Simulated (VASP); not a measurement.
Write the native input for VASP 6.6.1 that does the following.

```yaml
Task: molecular dynamics
Functional: PBE
Potentials_or_basis: VASP PAW PBE potentials, release 64 (Al, N)
Cutoff: 520 eV
k_mesh: 1 × 1 × 1
Occupations: fermi-dirac, width 0.3275 eV
Spin: no spin polarisation
Dipole_correction: no
Further_INCAR_settings: ALGO = Normal; EDIFF = 1e-05; NBANDS = 41; ISYM = 0; IBRION = 0; POTIM = 2.0; NSW = 40
```

The structure of AlN lies in POSCAR:

```
AlN
1.0
    5.2253880000      0.0754520000     -0.0146810000
    0.0754520000      5.6076760000      0.1886370000
   -0.0146810000      0.1886370000      5.5019230000
Al N
7 7
Direct
    0.7882220054      0.8649311299      0.8367435481
    0.0432625395      0.7713027196      0.4385481670
    0.2554679227      0.2373768338      0.6254403829
    0.1829927852      0.1540413912      0.1133297689
    0.2846927283      0.6951624302      0.9555299905
    0.6067947664      0.3928747411      0.6815122902
    0.5810617056      0.3983783160      0.2650495932
    0.1543816670      0.9554505802      0.7690437839
    0.3354444045      0.6101218200      0.3608216086
    0.9411388542      0.7576519706      0.1239707336
    0.5725208077      0.1083792201      0.5536028540
    0.7974490483      0.9503261692      0.2052474520
    0.4271463495      0.3462265623      0.9774287754
    0.8794155109      0.5022565901      0.6077026349
```

One way to write it, as run:

INCAR

```
SYSTEM = AlN
ALGO     = Normal         ! electronic algorithm
EDIFF    = 1E-5           ! SCF threshold, eV
ENCUT    = 520            ! plane-wave cutoff, eV
GGA      = PE             ! functional
IBRION   = 0              ! ionic algorithm
ISIF     = 2              ! what is computed and relaxed
ISMEAR   = -1             ! smearing method
ISYM     = 0            
LANGEVIN_GAMMA= 30 30        
LASPH    = .TRUE.         ! aspherical terms in the spheres
LCHARG   = .FALSE.        ! write CHGCAR
LREAL    = .FALSE.        ! projectors in reciprocal space
LWAVE    = .FALSE.        ! write WAVECAR
MDALGO   = 3            
NBANDS   = 41             ! bands
NELM     = 60             ! most SCF steps
NELMIN   = 4            
NSW      = 40             ! ionic steps
POTIM    = 2.0            ! step
PREC     = Accurate       ! precision mode
RANDOM_SEED= 27168 0 0    
SIGMA    = 0.3275         ! smearing width, eV
TEBEG    = 3800.0       
TEEND    = 3800.0
```

KPOINTS

```
k-points
0
G
  1 1 1
  0 0 0
```

Potentials or basis: VASP PAW PBE potentials, release 64 (Al, N).

Run with:

```bash
$ cat potpaw_PBE.64/Al/POTCAR potpaw_PBE.64/N/POTCAR > POTCAR
$ mpirun -np 1 vasp_gam > vasp.out
```

Run time: 3.5 min on 1 thread of Intel(R) Xeon(R) 6975P-C (Granite Rapids), with other jobs on the host, peak memory 0.25 GiB.
